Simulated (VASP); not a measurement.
Here is a VASP 6.6.1 calculation.

The input INCAR:

```
PREC = Accurate
ENCUT = 600
EDIFF = 1E-6
ISMEAR = 0
SIGMA = 0.15
LREAL = False
LASPH = True
NELM = 120
ALGO = Normal
ISIF = 2
LWAVE = False
LCHARG = False
GGA = PE
NBANDS = 21
GGA_COMPAT = False
```

KPOINTS

```
regular mesh
0
Gamma
  4 4 2
```

POSCAR

```
Be3Se2O
1.0
    2.1041463594     -2.0954757159      0.0000000000
    2.1041463594      2.0954757159      0.0000000000
    0.0000000000      0.0000000000      9.1499439149
Be Se O
3 2 1
Direct
    0.5000000000      0.0000000000      0.0000000000
    0.0000000000      0.5000000000      0.0000000000
    0.0000000000      0.0000000000      0.5000000000
    0.0000000000      0.0000000000      0.8162380067
    0.0000000000      0.0000000000      0.1837619933
    0.5000000000      0.5000000000      0.5000000000
```

Potentials or basis: VASP PAW PBE potentials, release 64 (Be, Se, O).

Command:

```sh
$ cat potpaw_PBE.64/Be/POTCAR potpaw_PBE.64/Se/POTCAR potpaw_PBE.64/O/POTCAR > POTCAR
$ mpirun -np 1 vasp_std > vasp.out
```

What does it give for the largest force?

0.034 eV/Å.

Estimate the band gap on the k mesh.

zero (bands 12 and 13 overlap by 2.35 eV).

Stress tensor (GPa, compression positive):
```
0.13 0.00 0.00
0.00 0.11 0.00
0.00 0.00 0.97
```

Caveat: the k points lie up to 0.53 Å⁻¹ apart, too coarse for converged energies and pressures of a metal.

Timing: the PBE single point behind this (6 atoms in its input) needed 29 s of wall time on one MPI rank of Intel Xeon 8481C. The host was shared, so the time is rough.
